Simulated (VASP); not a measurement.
Here is a VASP 6.6.1 calculation.

INCAR

```
SYSTEM = Ta
PREC = Accurate
ENCUT = 500
EDIFF = 1E-6
ISMEAR = 0
SIGMA = 0.1
LREAL = .False.
LASPH = .True.
NELM = 120
ALGO = Normal
ISIF = 2
LWAVE = .False.
LCHARG = .False.
GGA = PE
NBANDS = 12
GGA_COMPAT = .False.
```

KPOINTS

```
Automatic mesh
0
Gamma
  8 8 8
  0 0 0
```

File POSCAR:

```
Ta
1.0
    0.0000000000      2.2546707827      2.2546707827
    2.2546707827      0.0000000000      2.2546707827
    2.2546707827      2.2546707827      0.0000000000
Ta
1
Direct
    0.0000000000      0.0000000000      0.0000000000
```

Potentials or basis: VASP PAW PBE potentials, release 64 (Ta_pv).

Launch:

```sh
$ cat potpaw_PBE.64/Ta_pv/POTCAR > POTCAR
$ mpirun -np 1 vasp_std > vasp.out
```

Task: Estimate the pressure.

Result: -25.6 GPa.

Task: What does it give for the band gap on the k mesh?

Result: Zero (an odd number of electrons rules out a gap without spin polarisation).

Caveat: the cell differs from its parent crystal (Nb replaced by Ta, lengths x 1.022, strained); the cell stands under tension; spin-orbit coupling is left out, which moves the levels of the heavy elements.

Run time: the PBE single point behind this took 7.1 s of wall time on one MPI rank of AMD EPYC 7R13 (Zen 3). The host was shared with other jobs.
